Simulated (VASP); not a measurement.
# Ga4AsP3 (Amm2) in VASP: a series of runs

Aim: see how the results for Ga4AsP3 move with the level of theory and the settings. Levels: PBE, r2SCAN. Tasks: single point.

All numbers are computed with VASP 6.6.1; they aren't measurements. Logs are shortened: lines on timing, memory, paths and dates and some standing lists are left out, and cuts for length are marked.

### Step 1. The cell of the first run

It takes space group Amm2 (No. 38, orthorhombic). The conventional cell has a = 3.894 Å, b = 7.785 Å, c = 11.003 Å, α = 90.00°, β = 90.00°, γ = 90.00°. P (site symmetry mm2) has 4 Ga at 2.37 to 2.38 Å within 3.1 Å. P (site symmetry m) has 4 Ga at 2.36 to 2.38 Å within 3.1 Å. As (site symmetry mm2) has 4 Ga at 2.41 to 2.43 Å within 3.2 Å. Ga (site symmetry mm2) has 4 P at 2.38 Å within 3.1 Å. Within 3.1 Å of Ga (site symmetry m) lie 3 P at 2.37 Å and 1 As at 2.43 Å. Within 3.1 Å of Ga (site symmetry mm2) lie 2 P at 2.36 Å and 2 As at 2.41 Å.

### Step 2. Single point, PBE

Contents of INCAR:

```
  PREC = Accurate
  ENCUT = 520
  EDIFF = 1E-6
  ISMEAR = -1
  SIGMA = 0.02
  LREAL = F
  LASPH = T
  NELM = 100
  ALGO = Normal
  ISIF = 2
  LWAVE = F
  LCHARG = F
  GGA = PE
  NBANDS = 46
```

Contents of KPOINTS:

```
regular mesh
0
Gamma
  6 4 4
```

Contents of POSCAR:

```
Ga4AsP3
1.0
    3.8937926565      0.0000000000      0.0000000000
    0.0000000000      3.8926836526      5.5015904658
    0.0000000000     -3.8926836526      5.5015904658
P As Ga
3 1 4
Direct
    0.0000000000     -0.0000061778     -0.0000061778
    0.5000000000     -0.0001772839      0.5000994669
    0.5000000000      0.5000994669     -0.0001772839
    0.0000000000      0.5001404135      0.5001404135
    0.5000000000      0.8753388216      0.8753388216
    0.0000000000      0.8818802079      0.3723448040
    0.0000000000      0.3723448040      0.8818802079
    0.5000000000      0.3703797478      0.3703797478
```

Potentials or basis: VASP PAW PBE potentials, release 64 (P, As, Ga_d).

On the command line:

```sh
cat potpaw_PBE.64/P/POTCAR potpaw_PBE.64/As/POTCAR potpaw_PBE.64/Ga_d/POTCAR > POTCAR
mpirun -np 1 vasp_std > vasp.out
```

OUTCAR:

```text
PREC = Accurate
   ENCUT = 520
   EDIFF = 1E-6
   ISMEAR = -1
   LREAL = F
   LASPH = T
   NELM = 100
   ISIF = 2
   GGA = PE

 ion  position               nearest neighbor table
   1  0.000  1.000  1.000-   6 2.37   7 2.37   5 2.38   5 2.38
   2  0.500  1.000  0.500-   8 2.36   6 2.37   6 2.37   5 2.38
   3  0.500  0.500  1.000-   8 2.36   7 2.37   7 2.37   5 2.38
   4  0.000  0.500  0.500-   8 2.41   8 2.41   6 2.43   7 2.43
   5  0.500  0.875  0.875-   1 2.38   1 2.38   3 2.38   2 2.38
   6  0.000  0.882  0.372-   1 2.37   2 2.37   2 2.37   4 2.43
   7  0.000  0.372  0.882-   1 2.37   3 2.37   3 2.37   4 2.43
   8  0.500  0.370  0.370-   2 2.36   3 2.36   4 2.41   4 2.41

  LATTYP: Found a base centered orthorhombic cell.
 ALAT       =     7.7853673052
 B/A-ratio  =     1.4133155830
 C/A-ratio  =     0.5001424472

  Lattice vectors:

 A1 = (   0.0000000000,   3.8926836526,  -5.5015904658)
 A2 = (   0.0000000000,   3.8926836526,   5.5015904658)
 A3 = (   3.8937926565,   0.0000000000,   0.0000000000)

Analysis of symmetry for initial positions (statically):
=====================================================================
 Subroutine PRICEL returns:
 Original cell was already a primitive cell.

 Routine SETGRP: Setting up the symmetry group for a
 base centered orthorhombic supercell.

 Subroutine GETGRP returns: Found  4 space group operations
 (whereof  4 operations were pure point group operations)
 out of a pool of  8 trial point group operations.

The static configuration has the point symmetry C_2v.

Analysis of symmetry for dynamics (positions and initial velocities):
=====================================================================
 Subroutine PRICEL returns:
 Original cell was already a primitive cell.

 Routine SETGRP: Setting up the symmetry group for a
 base centered orthorhombic supercell.

 Subroutine GETGRP returns: Found  4 space group operations
 (whereof  4 operations were pure point group operations)
 out of a pool of  8 trial point group operations.

The dynamic configuration has the point symmetry C_2v.

 Subroutine INISYM returns: Found  4 space group operations
 (whereof  4 operations are pure point group operations),
 and found     1 'primitive' translations

----------------------------------------------------------------------------------------

                                     Primitive cell
[... 107 lines left out ...]
   IBRION =     -1    ionic relax: 0-MD 1-quasi-New 2-CG
   NFREE  =      0    steps in history (QN), initial steepest desc. (CG)
   ISIF   =      2    stress and relaxation
   ISYM   =      2    0-nonsym 1-usesym 2-fastsym
   POTIM  = 0.5000    time-step for ionic-motion
   TEBEG  =    0.0;   TEEND  =   0.0 temperature during run
   PSTRESS=    0.0 pullay stress
   NELECT =      72.0000    total number of electrons
   NUPDOWN=      -1.0000    fix difference up-down
   EMIN   =  10.00;   EMAX   =-10.00  energy-range for DOS
   EFERMI =   0.00;   METHOD = LEGACY
   ISMEAR =    -1;   SIGMA  =   0.02  broadening in eV -4-tet -1-fermi 0-gaus
   EFERMI_NEDOS =   21; number of points for ismear=-14 and -15
   IALGO  =     38    algorithm
   IMIX   =      4    mixing-type and parameters
     AMIX     =   0.40;   BMIX     =  1.00
     AMIX_MAG =   1.60;   BMIX_MAG =  1.00
  volume/ion in A,a.u.               =      20.85       140.68
  Fermi-wavevector in a.u.,A,eV,Ry     =   1.237292  2.338143 20.829049  1.530892
  Thomas-Fermi vector in A             =   2.371865
   LORBIT       =      0    0 simple, 1 ext, 2 COOP (PROOUT), +10 PAW based schemes
   GGA     = PE    functional components
   LHFCALC =     F    Hartree Fock is set to
   AEXX    =    0.0000 exact exchange contribution
   IVDW    =     0    specifies the selected vdW correction
   LEPSILON=     F    determine dielectric tensor
   LRPA    =     F    only Hartree local field effects (RPA)
 non-spin polarized calculation
  energy-cutoff  :      520.00
  volume of cell :      166.78
 maximum number of plane-waves:      4514
 NGX is ok and might be reduce to    30
   NGX = 15   NGY = 25   NGZ = 25

 number of electron      71.9999986 magnetization

 Free energy of the ion-electron system (eV)
  ---------------------------------------------------
  ext. energy  EPLUGINS =         0.00000000
  ---------------------------------------------------
  free energy    TOTEN  =       -35.53275314 eV

  energy without entropy =      -35.53275314  energy(sigma->0) =      -35.53275314

 E-fermi :   4.9690     XC(G=0):  -9.7635

 val. band max:        4.5103075784   @ k =   0.0000   0.0000   0.0000
 cond. band min:       5.8251227025   @ k =   0.0000   0.0000   0.0000
 fundamental gap:      1.3148151242
 Fermi energy:         4.9690486382

 k-point     1 :       0.0000    0.0000    0.0000
  band No.  band energies     occupation
      1     -10.3094      2.00000
      2     -10.2757      2.00000
      3     -10.2550      2.00000
      4     -10.2197      2.00000
      5     -10.1946      2.00000
      6     -10.1783      2.00000
[... 1165 lines left out ...]
     45      10.6890      0.00000
     46      10.7285      0.00000

 [... further k-points ...]

------------------------ aborting loop because EDIFF is reached ----------------------------------------

  FORCE on cell =-STRESS in cart. coord.  units (eV):
  Direction    XX          YY          ZZ          XY          YZ          ZX
  --------------------------------------------------------------------------------------
  -------------------------------------------------------------------------------------
  Total        2.6907067      2.6792034      2.6701446      0.0000000      0.0000000      0.0000000
  in kB       25.8485839     25.7380764     25.6510518      0.0000000      0.0000000      0.0000000
  external PRESSURE =      25.7459040 kB  Pullay stress =       0.0000000 kB

 VOLUME and BASIS-vectors are now :
 -----------------------------------------------------------------------------
  energy-cutoff  :      520.00
  volume of cell :      166.78
      direct lattice vectors                 reciprocal lattice vectors
     3.893792657  0.000000000  0.000000000     0.256819016  0.000000000  0.000000000
     0.000000000  3.892683653  5.501590466     0.000000000  0.128446091  0.090882810
     0.000000000 -3.892683653  5.501590466     0.000000000 -0.128446091  0.090882810

 POSITION                                       TOTAL-FORCE (eV/Angst)
 -----------------------------------------------------------------------------------
      0.00000      0.00000     11.00311         0.000000      0.000000     -0.008731
      1.94690      1.94526      8.25196         0.000000     -0.013092      0.000504
      1.94690     -1.94526      8.25196         0.000000      0.013092      0.000504
      0.00000      0.00000      5.50314         0.000000      0.000000      0.013405
      1.94690      0.00000      9.63151         0.000000      0.000000     -0.001253
      0.00000      1.98346      6.90023         0.000000      0.049730      0.035948
      0.00000     -1.98346      6.90023         0.000000     -0.049730      0.035948
      1.94690      0.00000      4.07536         0.000000      0.000000     -0.076327
 -----------------------------------------------------------------------------------
    total drift:                                0.000000      0.000002     -0.000573

  FREE ENERGIE OF THE ION-ELECTRON SYSTEM (eV)
  ---------------------------------------------------
  free  energy   TOTEN  =       -35.5327531438 eV

  energy  without entropy=      -35.5327531438  energy(sigma->0) =      -35.53275314
```

Run time: 7.2 min. Hardware: 1 thread of Intel Xeon 8259CL, shared host; peak memory 0.37 GiB.

Results:

```yaml
Free_energy: -35.5328 eV
Pressure: 2.6 GPa
Largest_force: 0.076 eV/Å
Band_gap_on_the_k_mesh: 1.31 eV
```

Forces on the atoms (eV/Å):
```
P    0.000  0.000 -0.009
P    0.000 -0.013  0.001
P    0.000  0.013  0.001
As   0.000  0.000  0.013
Ga   0.000  0.000 -0.001
Ga   0.000  0.050  0.036
Ga   0.000 -0.050  0.036
Ga   0.000  0.000 -0.076
```

### Step 3. Single point, PBE

This run uses another cell than the first one, of 21.54 Å³/atom.

Contents of INCAR:

```
  ALGO = Normal
  EDIFF = 1E-7
  ENCUT = 520
  GGA = PE
  ISIF = 2
  ISMEAR = -1
  LASPH = T
  LCHARG = T
  LELF = T
  LREAL = F
  LVHAR = T
  LWAVE = F
  NBANDS = 46
  NELM = 60
  PREC = Accurate
  SIGMA = 0.02
```

Contents of KPOINTS:

```
k-points
0
Gamma
  6 4 4
```

Contents of POSCAR:

```
Ga4AsP3
1.0
    3.9365748764      0.0000000000      0.0000000000
    0.0000000000      3.9353273546      5.5608342672
    0.0000000000     -3.9353273546      5.5608342672
P As Ga
3 1 4
Direct
    0.0000000000      0.0000077741      0.0000077741
    0.5000000000     -0.0001775608      0.5000930878
    0.5000000000      0.5000930878     -0.0001775608
    0.0000000000      0.5001498471      0.5001498471
    0.5000000000      0.8753604189      0.8753604189
    0.0000000000      0.8822700055      0.3721937537
    0.0000000000      0.3721937537      0.8822700055
    0.5000000000      0.3701026736      0.3701026736
```

Potentials or basis: VASP PAW PBE potentials, release 64 (P, As, Ga_d).

On the command line:

```sh
cat potpaw_PBE.64/P/POTCAR potpaw_PBE.64/As/POTCAR potpaw_PBE.64/Ga_d/POTCAR > POTCAR
mpirun -np 1 vasp_std > vasp.out
```

Wall time 10 min (1 thread of Intel Xeon 8259CL, shared host); peak memory 0.39 GiB.

It converged, with:

```
Free energy            : -35.5776 eV
Pressure               : 0.0 GPa
Largest force          : 0.017 eV/Å
Band gap on the k mesh : 1.10 eV
```

Forces on the atoms (eV/Å):
```
P    0.000  0.000  0.001
P    0.000  0.002  0.000
P    0.000 -0.002  0.000
As   0.000  0.000  0.000
Ga   0.000  0.000  0.000
Ga   0.000  0.011  0.007
Ga   0.000 -0.011  0.007
Ga   0.000  0.000 -0.017
```

Levels at points of the mesh, in eV from the valence-band top:
```tsv
k point	band 34	band 35	band 36	band 37	band 38	band 39
(0.00, 0.00, 0.00)	-0.05	-0.04	0.00	1.10	1.32	1.33
(0.50, 0.00, 0.00)	-3.20	-1.37	-1.08	2.79	3.03	4.53
(0.00, 0.50, 0.00)	-0.86	-0.55	-0.49	1.66	1.88	2.21
(0.50, 0.50, 0.00)	-2.11	-1.98	-1.80	2.20	2.23	2.37
(0.00, 0.50, 0.50)	-1.54	-1.37	-0.96	1.97	2.15	2.78
(0.50, 0.50, 0.50)	-1.14	-1.10	-0.98	1.29	1.32	1.48
```

A k mesh can miss the band edges.

### Step 4. Single point, r2SCAN

Contents of POSCAR:

```
Ga4AsP3
1.0
    3.8937926565      0.0000000000      0.0000000000
    0.0000000000      3.8926836526      5.5015904658
    0.0000000000     -3.8926836526      5.5015904658
P As Ga
3 1 4
Direct
    0.0000000000     -0.0000061778     -0.0000061778
    0.5000000000     -0.0001772839      0.5000994669
    0.5000000000      0.5000994669     -0.0001772839
    0.0000000000      0.5001404135      0.5001404135
    0.5000000000      0.8753388216      0.8753388216
    0.0000000000      0.8818802079      0.3723448040
    0.0000000000      0.3723448040      0.8818802079
    0.5000000000      0.3703797478      0.3703797478
```

Contents of INCAR.step1:

```
SYSTEM = Ga4AsP3
ALGO     = Normal         ! electronic algorithm
EDIFF    = 1E-4           ! SCF threshold, eV
ENCUT    = 520            ! plane-wave cutoff, eV
GGA      = PE             ! functional
ISMEAR   = -1             ! smearing method
LASPH    = .True.         ! aspherical terms in the spheres
LCHARG   = .False.        ! write CHGCAR
LREAL    = .False.        ! projectors in reciprocal space
LWAVE    = .True.         ! write WAVECAR
NBANDS   = 46             ! bands
NELM     = 100            ! most SCF steps
PREC     = Accurate       ! precision mode
SIGMA    = 0.02           ! smearing width, eV
```

Contents of INCAR.step2:

```
SYSTEM = Ga4AsP3
ALGO     = Normal         ! electronic algorithm
EDIFF    = 1E-6           ! SCF threshold, eV
ENCUT    = 520            ! plane-wave cutoff, eV
ISIF     = 2              ! what is computed and relaxed
ISMEAR   = -1             ! smearing method
ISTART   = 1            
LASPH    = .True.         ! aspherical terms in the spheres
LCHARG   = .False.        ! write CHGCAR
LMIXTAU  = .True.       
LREAL    = .False.        ! projectors in reciprocal space
LWAVE    = .False.        ! write WAVECAR
METAGGA  = R2SCAN         ! meta-GGA
NBANDS   = 46             ! bands
NELM     = 100            ! most SCF steps
PREC     = Accurate       ! precision mode
SIGMA    = 0.02           ! smearing width, eV
```

Contents of KPOINTS:

```
k-points
0
Gamma
  6 4 4
  0 0 0
```

On the command line:

```sh
cat potpaw_PBE.64/P/POTCAR potpaw_PBE.64/As/POTCAR potpaw_PBE.64/Ga_d/POTCAR > POTCAR
cp INCAR.step1 INCAR
mpirun -np 1 vasp_std > vasp.out
cp INCAR.step2 INCAR
mpirun -np 1 vasp_std > vasp.out
```

It took 26 min on 1 thread of Intel Xeon 8259CL, shared host; peak memory 0.4 GiB.

The run converged. Its results:

| Item | Value |
| --- | --- |
| Free energy | -91.3797 eV |
| Pressure | 0.0 GPa |
| Largest force | 0.012 eV/Å |
| Band gap on the k mesh | 1.67 eV (least direct gap 1.70 eV) |

Forces on the atoms (eV/Å):
```
P    0.000  0.000 -0.002
P    0.000 -0.001 -0.002
P    0.000  0.001 -0.002
As   0.000  0.000 -0.002
Ga   0.000  0.000 -0.001
Ga   0.000  0.004  0.011
Ga   0.000 -0.004  0.011
Ga   0.000  0.000 -0.012
```

Levels at points of the mesh, in eV from the valence-band top:
| k point | band 33 | band 34 | band 35 | band 36 | band 37 | band 38 | band 39 | band 40 |
| --- | --- | --- | --- | --- | --- | --- | --- | --- |
| (0.00, 0.00, 0.00) | -1.12 | -0.05 | -0.03 | 0.00 | 1.70 | 1.79 | 1.80 | 1.95 |
| (0.50, 0.00, 0.00) | -3.50 | -3.45 | -1.47 | -1.17 | 3.21 | 3.47 | 4.92 | 4.99 |
| (0.00, 0.50, 0.00) | -0.92 | -0.91 | -0.60 | -0.55 | 2.16 | 2.37 | 2.52 | 2.78 |
| (0.50, 0.50, 0.00) | -2.31 | -2.28 | -2.14 | -1.96 | 2.50 | 2.53 | 2.68 | 2.85 |
| (0.00, 0.50, 0.50) | -1.79 | -1.67 | -1.47 | -1.06 | 2.24 | 2.41 | 3.21 | 3.42 |
| (0.50, 0.50, 0.50) | -1.39 | -1.23 | -1.19 | -1.07 | 1.67 | 1.73 | 1.79 | 1.94 |

Caveat: the PAW data sets were made with another functional, which shifts forces and pressure a little. A k mesh can miss the band edges.

### Step 5. Summary

```tsv
level	cell	gap on the mesh (eV)	pressure (GPa)	largest force (eV/Å)
PBE	a = 3.894, b = 6.739, c = 6.739 Å, angles 70.6, 90.0, 90.0°, 8 atoms	1.31	2.6	0.08
PBE	a = 3.937, b = 6.812, c = 6.812 Å, angles 70.6, 90.0, 90.0°, 8 atoms	1.10	0.0	0.02
r2SCAN	a = 3.894, b = 6.739, c = 6.739 Å, angles 70.6, 90.0, 90.0°, 8 atoms	1.67	0.0	0.01
```

Alike in all rows: task single point; potentials or basis VASP PAW PBE potentials, release 64 (P, As, Ga_d); no spin polarisation; k mesh 6 × 4 × 4; cutoff (eV) 520; smearing fermi-dirac 0.02 eV.

Caveats: the PAW data sets were made with another functional, which shifts forces and pressure a little (at least some runs).

Absolute energies hang on the potentials; compare differences alone.
